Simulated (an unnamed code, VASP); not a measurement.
## FeS2: VASP beside the unnamed code

Contents of INCAR:

```
SYSTEM = FeS2
PREC = Accurate
ENCUT = 600
EDIFF = 1E-6
ISMEAR = -1
SIGMA = 0.05
LREAL = .FALSE.
LASPH = .TRUE.
NELM = 200
ALGO = Normal
ISIF = 2
LWAVE = .FALSE.
LCHARG = .FALSE.
ISPIN = 2
MAGMOM = 3.24 2.38 -0.04 -0.04 -0.05 -0.05
LORBIT = 11
LMAXMIX = 4
LDAU = .TRUE.
LDAUTYPE = 2
LDAUL = 2 -1
LDAUU = 5.3 0
LDAUJ = 0 0
LDAUPRINT = 1
GGA = PE
ISYM = 0
NBANDS = 33
GGA_COMPAT = .FALSE.
```

KPOINTS

```
Automatic mesh
0
G
  5 4 7
  0 0 0
```

The input POSCAR:

```
FeS2
1.0
    4.4474000000      0.0000000000      0.0000000000
    0.0000000000      5.4287000000      0.0000000000
    0.0000000000      0.0000000000      3.3852000000
Fe S
2 4
Direct
    0.0000000000      0.0000000000      0.0000000000
    0.5000000000      0.5000000000      0.5000000000
    0.1999000000      0.3780400000      0.0000000000
    0.8001000000      0.6219600000      0.0000000000
    0.6999000000      0.1219600000      0.5000000000
    0.3001000000      0.8780400000      0.5000000000
```

Input for the unnamed code:

```yaml
crystal:
  lattice:
    - [4.4474, 0.0, 0.0]
    - [0.0, 5.4287, 0.0]
    - [0.0, 0.0, 3.3852]
  atoms:
    - { symbol: Fe, position: [0.0, 0.0, 0.0], spin: 4.0 }
    - { symbol: Fe, position: [0.5, 0.5, 0.5], spin: 4.0 }
    - { symbol: S, position: [0.1999, 0.37804, 0.0] }
    - { symbol: S, position: [0.8001, 0.62196, 0.0] }
    - { symbol: S, position: [0.6999, 0.12196, 0.5] }
    - { symbol: S, position: [0.3001, 0.87804, 0.5] }
  symmetry: { detect: false, time_reversal: true }
magnetization:
  spin_polarized: true
hamiltonian:
  xc: pbe
  pseudopotentials: { kind: paw }
  hubbard:
    sites:
      - { site: 0, l: d, u_eff: 5.3, starting_ns: [{ spin: up, occupation_matrix: s0up }, { spin: down, occupation_matrix: s0down }] }
      - { site: 1, l: d, u_eff: 5.3, starting_ns: [{ spin: up, occupation_matrix: s1up }, { spin: down, occupation_matrix: s1down }] }
    occupation_matrices:
      s0up:
        matrix:
          - [0.999999, 0.0, 0.0, 0.0, 0.0]
          - [0.0, 0.999999, 0.0, 0.0, 0.0]
          - [0.0, 0.0, 0.999999, 0.0, 0.0]
          - [0.0, 0.0, 0.0, 0.999999, 0.0]
          - [0.0, 0.0, 0.0, 0.0, 0.999999]
      s0down:
        matrix:
          - [0.070463, -0.048477, 0.08298, -0.017213, -0.236568]
          - [-0.048477, 0.033352, -0.057089, 0.011842, 0.162756]
          - [0.08298, -0.057089, 0.097723, -0.020271, -0.278598]
          - [-0.017213, 0.011842, -0.020271, 0.004206, 0.05779]
          - [-0.236568, 0.162756, -0.278598, 0.05779, 0.794259]
      s1up:
        matrix:
          - [0.999999, 0.0, 0.0, 0.0, 0.0]
          - [0.0, 0.999999, 0.0, 0.0, 0.0]
          - [0.0, 0.0, 0.999999, 0.0, 0.0]
          - [0.0, 0.0, 0.0, 0.999999, 0.0]
          - [0.0, 0.0, 0.0, 0.0, 0.999999]
      s1down:
        matrix:
          - [0.125985, 0.163279, -0.214532, -0.165606, 0.100012]
          - [0.163279, 0.211615, -0.27804, -0.21463, 0.129619]
          - [-0.214532, -0.27804, 0.365318, 0.282003, -0.170306]
          - [-0.165606, -0.21463, 0.282003, 0.21769, -0.131466]
          - [0.100012, 0.129619, -0.170306, -0.131466, 0.079395]
basis:
  ecutwfc: 420
kpoints:
  mp_grid: { grid: [5, 4, 7] }
scf:
  occupations: { method: fermi_dirac, width: 0.05 }
  lower_state_search: "off"
  max_iter: 200
output:
  forces: true
  stress: true
```

Alike in both runs: task single point; functional PBE; k mesh 5 × 4 × 7; occupations fermi-dirac, width 0.05 eV; collinear spin; Hubbard terms Fe d U = 5.3 eV.

```csv
,VASP,unnamed code
version,VASP 6.6.1,unnamed code
potentials or method,"VASP PAW PBE potentials, release 64 (Fe, S)","PAW, plane waves, scalar-relativistic"
plane-wave cutoff (eV),600,420
valence electrons in the cell,40,56
```

|  | VASP | unnamed code | unnamed code less VASP |
| --- | --- | --- | --- |
| pressure (GPa) | 27.3 | 30.0 | +2.71 |
| traceless stress, the component that is largest in VASP (GPa) | 2.90 | 2.96 | +0.060 |
| rms of the force components (eV/Å) | 0.910 | 0.932 | +0.0217 |
| net moment per atom (μB) | 0.90 | 0.87 | -0.023 |
| size of the moment on the site where the two differ most (μB) | 3.27 | 2.95 | -0.320 |

Site moments also hang on the region over which each program counts them. The programs project onto different local orbitals, so the same U acts differently, and such runs can settle in different states. Atom by atom the forces differ by 0.063 eV/Å (rms over components). VASP's potentials hold 40 valence electrons a cell and the unnamed code's 56, so a difference there can come from the potentials and not from the codes. The unnamed code's warnings: filled band counts differ across k points, specified occupation not kept.
